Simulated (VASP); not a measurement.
# Ti7BeO15 (a cell with a defect) in VASP: a series of runs

The runs below take Ti7BeO15 (a cell with a defect) through single point, with PBE, PBE0.

Program: VASP 6.6.1. These are calculated values, not measurements. Logs are shortened: lines on timing, memory, paths and dates and some standing lists are left out, and cuts for length are marked.

### Step 1. The cell of the first run

The cell holds a defect, 23 atoms: a = 6.567 Å, b = 6.567 Å, c = 5.927 Å, α = 90.00°, β = 90.00°, γ = 90.00°.

### Step 2. Single point, PBE

Contents of INCAR:

```
PREC     = Accurate       # precision mode
ENCUT    = 520            # plane-wave cutoff, eV
EDIFF    = 1E-6           # SCF threshold, eV
ISMEAR   = -1             # smearing method
SIGMA    = 0.01           # smearing width, eV
LREAL    = False          # projectors in reciprocal space
LASPH    = True           # aspherical terms in the spheres
NELM     = 120            # most SCF steps
ALGO     = Normal         # electronic algorithm
ISIF     = 2              # what is computed and relaxed
LWAVE    = False          # write WAVECAR
LCHARG   = True           # write CHGCAR
GGA      = PE             # functional
LELF     = True           # ELF
LVHAR    = True         
NBANDS   = 105            # bands
GGA_COMPAT= False
```

Contents of KPOINTS:

```
Automatic mesh
0
Gamma
  1 1 1
```

Contents of POSCAR:

```
Ti7BeO15
1.0
    4.6435389800      4.6435389800      0.0000000000
   -4.6435389800      4.6435389800      0.0000000000
    0.0000000000      0.0000000000      5.9273749100
Ti Be O
7 1 15
Direct
    0.0020463918      0.4963876711     -0.0344771510
    0.4856723524      0.0242529460     -0.0562881554
   -0.0021810951      0.0180121240      0.2067470033
    0.0105318379      0.4778036772      0.4578315091
    0.4976229359      0.0128767090      0.4636408261
   -0.0092948504     -0.0431429565      0.7105644681
    0.5052134827      0.5399652099      0.7282373843
    0.5893090403      0.5974513215      0.2436201560
    0.1878160179      0.4643152581      0.2449470503
    0.6973134099      0.0359195865      0.2607648451
   -0.0080209298      0.1981440242     -0.0141094500
   -0.0048556715      0.7943881845      0.0337225168
    0.4957359053      0.6474510094      0.0124410892
    0.3042665316      0.0367834750      0.2425716311
    0.7893281430      0.4784882844      0.2667521498
    0.1982497625      0.5090915593      0.7548496709
    0.6980934184     -0.0463015387      0.7804149510
   -0.0003918348      0.1785975101      0.5307039031
    0.5054499403      0.7077038686      0.4665159606
   -0.0024768824      0.7800717331      0.4878856229
    0.4920975165      0.2547927357      0.6553943456
    0.2878021496     -0.0530333655      0.7693417523
    0.7888512438      0.5079743080      0.7693096977
```

Potentials or basis: VASP PAW PBE potentials, release 64 (Ti_sv, Be, O).

On the command line:

```console
cat potpaw_PBE.64/Ti_sv/POTCAR potpaw_PBE.64/Be/POTCAR potpaw_PBE.64/O/POTCAR > POTCAR
mpirun -np 1 vasp_gam > vasp.out
```

OUTCAR:

```text
PREC = Accurate
   ENCUT = 520
   EDIFF = 1E-6
   ISMEAR = -1
   LREAL = False
   LASPH = True
   NELM = 120
   ISIF = 2
   GGA = PE

 ion  position               nearest neighbor table
   1  0.002  0.496  0.966-  16 1.80  23 1.82  11 1.96  12 2.00   9 2.07  15 2.27
   2  0.486  0.024  0.944-  22 1.74  17 1.76  14 2.14  21 2.28  10 2.34   5 2.85
   3  0.998  0.018  0.207-  11 1.76  12 1.79  10 2.00  14 2.03  18 2.19  20 2.28
   4  0.011  0.478  0.458-   9 1.72  15 1.84  20 1.99  18 2.01  16 2.16  23 2.36
   5  0.498  0.013  0.464-  10 1.79  14 1.83  21 1.95  19 2.00  22 2.32  17 2.33   2 2.85
   6  0.991  0.957  0.711-  20 1.76  18 1.81  17 1.97  22 1.98  12 2.19  11 2.27
   7  0.505  0.540  0.728-  13 1.83  23 1.89  19 1.90  21 1.92  16 2.03
   8  0.589  0.597  0.244-  15 1.53  13 1.54  19 1.60
   9  0.188  0.464  0.245-   4 1.72   1 2.07
  10  0.697  0.036  0.261-   5 1.79   3 2.00   2 2.34
  11  0.992  0.198  0.986-   3 1.76   1 1.96   6 2.27
  12  0.995  0.794  0.034-   3 1.79   1 2.00   6 2.19
  13  0.496  0.647  0.012-   8 1.54   7 1.83
  14  0.304  0.037  0.243-   5 1.83   3 2.03   2 2.14
  15  0.789  0.478  0.267-   8 1.53   4 1.84   1 2.27
  16  0.198  0.509  0.755-   1 1.80   7 2.03   4 2.16
  17  0.698  0.954  0.780-   2 1.76   6 1.97   5 2.33
  18  1.000  0.179  0.531-   6 1.81   4 2.01   3 2.19
  19  0.505  0.708  0.467-   8 1.60   7 1.90   5 2.00
  20  0.998  0.780  0.488-   6 1.76   4 1.99   3 2.28
  21  0.492  0.255  0.655-   7 1.92   5 1.95   2 2.28
  22  0.288  0.947  0.769-   2 1.74   6 1.98   5 2.32
  23  0.789  0.508  0.769-   1 1.82   7 1.89   4 2.36

  LATTYP: Found a simple tetragonal cell.
 ALAT       =     6.5669558029
 C/A-ratio  =     0.9026061828

  Lattice vectors:

 A1 = (   4.6435389800,   4.6435389800,   0.0000000000)
 A2 = (  -4.6435389800,   4.6435389800,   0.0000000000)
 A3 = (   0.0000000000,   0.0000000000,   5.9273749100)

Analysis of symmetry for initial positions (statically):
=====================================================================
 Subroutine PRICEL returns:
 Original cell was already a primitive cell.

 Routine SETGRP: Setting up the symmetry group for a
 simple tetragonal supercell.

 Subroutine GETGRP returns: Found  1 space group operations
 (whereof  1 operations were pure point group operations)
 out of a pool of 16 trial point group operations.

The static configuration has the point symmetry C_1 .

Analysis of symmetry for dynamics (positions and initial velocities):
=====================================================================
 Subroutine PRICEL returns:
 Original cell was already a primitive cell.

 Routine SETGRP: Setting up the symmetry group for a
 simple tetragonal supercell.

 Subroutine GETGRP returns: Found  1 space group operations
[... 131 lines left out ...]
   PSTRESS=    0.0 pullay stress
   NELECT =     176.0000    total number of electrons
   NUPDOWN=      -1.0000    fix difference up-down
   EMIN   =  10.00;   EMAX   =-10.00  energy-range for DOS
   EFERMI =   0.00;   METHOD = LEGACY
   ISMEAR =    -1;   SIGMA  =   0.01  broadening in eV -4-tet -1-fermi 0-gaus
   EFERMI_NEDOS =   21; number of points for ismear=-14 and -15
   IALGO  =     38    algorithm
   IMIX   =      4    mixing-type and parameters
     AMIX     =   0.40;   BMIX     =  1.00
     AMIX_MAG =   1.60;   BMIX_MAG =  1.00
  volume/ion in A,a.u.               =      11.11        75.00
  Fermi-wavevector in a.u.,A,eV,Ry     =   1.445602  2.731792 28.432996  2.089766
  Thomas-Fermi vector in A             =   2.563766
   LORBIT       =      0    0 simple, 1 ext, 2 COOP (PROOUT), +10 PAW based schemes
   GGA     = PE    functional components
   LHFCALC =     F    Hartree Fock is set to
   AEXX    =    0.0000 exact exchange contribution
   IVDW    =     0    specifies the selected vdW correction
   LEPSILON=     F    determine dielectric tensor
   LRPA    =     F    only Hartree local field effects (RPA)
 non-spin polarized calculation
  energy-cutoff  :      520.00
  volume of cell :      255.62
 maximum number of plane-waves:      3432
 NGX is ok and might be reduce to    50
   NGX = 25   NGY = 25   NGZ = 23

 number of electron     175.9999997 magnetization

 Free energy of the ion-electron system (eV)
  ---------------------------------------------------
  ext. energy  EPLUGINS =         0.00000000
  ---------------------------------------------------
  free energy    TOTEN  =      -198.22994409 eV

  energy without entropy =     -198.22994409  energy(sigma->0) =     -198.22994409

 E-fermi :   4.2228     XC(G=0): -10.7703

 val. band max:        3.8365305002   @ k =   0.0000   0.0000   0.0000
 cond. band min:       6.0012242012   @ k =   0.0000   0.0000   0.0000
 fundamental gap:      2.1646937009
 Fermi energy:         4.2227638131

 k-point     1 :       0.0000    0.0000    0.0000
  band No.  band energies     occupation
      1     -53.3817      2.00000
      2     -53.0700      2.00000
      3     -52.7070      2.00000
      4     -52.6247      2.00000
      5     -52.5169      2.00000
      6     -52.4399      2.00000
[... 92 lines left out ...]
     99       7.3648      0.00000
    100       7.3842      0.00000
 [bands above 100 left out]

------------------------ aborting loop because EDIFF is reached ----------------------------------------

  FORCE on cell =-STRESS in cart. coord.  units (eV):
  Direction    XX          YY          ZZ          XY          YZ          ZX
  --------------------------------------------------------------------------------------
  -------------------------------------------------------------------------------------
  Total        6.1265099      6.9063124      3.5185434      2.0134838     -0.0078416     -0.4516309
  in kB       38.4001691     43.2878702     22.0537732     12.6202553     -0.0491502     -2.8307640
  external PRESSURE =      34.5806042 kB  Pullay stress =       0.0000000 kB

 VOLUME and BASIS-vectors are now :
 -----------------------------------------------------------------------------
  energy-cutoff  :      520.00
  volume of cell :      255.62
      direct lattice vectors                 reciprocal lattice vectors
     4.643538980  4.643538980  0.000000000     0.107676495  0.107676495  0.000000000
    -4.643538980  4.643538980  0.000000000    -0.107676495  0.107676495  0.000000000
     0.000000000  0.000000000  5.927374910     0.000000000  0.000000000  0.168708748

 POSITION                                       TOTAL-FORCE (eV/Angst)
 -----------------------------------------------------------------------------------
     -2.29549      2.31450      5.72302         0.070401      0.011215      0.079830
      2.14262      2.36786      5.59373         0.370256     -0.329790      0.301669
      4.54977      4.71705      1.22547         0.045187     -0.051025      0.128682
     -2.16980      2.26760      2.71374        -0.145381     -0.116455      0.083432
      2.25094      2.37053      2.74817        -0.054760      0.035987      0.188936
      0.15718      9.04358      4.21178        -0.025787      0.023609      0.091021
[... 15 lines left out ...]
     -3.06086      5.73370      4.56018         0.000067     -0.184450     -0.186027
      1.30426      6.02186      4.55999         0.087649     -0.102086      0.044283
 -----------------------------------------------------------------------------------
    total drift:                                0.000040     -0.001779     -0.001229

  FREE ENERGIE OF THE ION-ELECTRON SYSTEM (eV)
  ---------------------------------------------------
  free  energy   TOTEN  =      -198.2299440852 eV

  energy  without entropy=     -198.2299440852  energy(sigma->0) =     -198.22994409
```

stdout:

```text
POSCAR found type information on POSCAR TiBeO
 POSCAR found :  3 types and      23 ions
 scaLAPACK will be used
 -----------------------------------------------------------------------------
|                                                                             |
|                                                                             |
|     You have a (more or less) 'large supercell' and for larger cells it     |
|     might be more efficient to use real-space projection operators.         |
|     Therefore, try LREAL= Auto in the INCAR file.                           |
|     Mind: For very accurate calculation, you might also keep the            |
|     reciprocal projection scheme (i.e. LREAL=.FALSE.).                      |
|                                                                             |
 -----------------------------------------------------------------------------

 LDA part: xc-table for (Slater+PW92), standard interpolation
 POSCAR, INCAR and KPOINTS ok, starting setup
 FFT: planning ... GRIDC
 FFT: planning ... GRID_SOFT
 FFT: planning ... GRID
 WAVECAR not read
 entering main loop
```

It took 1.9 min on 1 thread of Intel Xeon 8481C, shared host; peak memory 0.32 GiB.

Results:

- Free energy: -198.2299 eV
- Pressure: 3.5 GPa
- Largest force: 1.103 eV/Å

Forces on the atoms (eV/Å):
```
Ti   0.070  0.011  0.080
Ti   0.370 -0.330  0.302
Ti   0.045 -0.051  0.129
Ti  -0.145 -0.116  0.083
Ti  -0.055  0.036  0.189
Ti  -0.026  0.024  0.091
Ti  -0.071  0.066 -0.013
Be  -0.142  0.079 -0.072
O    0.152  0.092 -0.082
O    0.050 -0.007 -0.059
O    0.037  0.015 -0.098
O    0.093 -0.080 -0.066
O   -0.762  0.796 -0.040
O   -0.002 -0.071  0.020
O   -0.046 -0.139 -0.079
O    0.106  0.004 -0.069
O    0.203  0.026 -0.176
O   -0.048  0.027 -0.098
O   -0.006  0.031  0.064
O    0.054 -0.120 -0.099
O    0.036 -0.007  0.136
O    0.000 -0.184 -0.186
O    0.088 -0.102  0.044
```

Caveat: the k points lie up to 1.06 Å⁻¹ apart, too coarse for converged energies, forces and pressures.

(Part 1 of 3 ends here.)
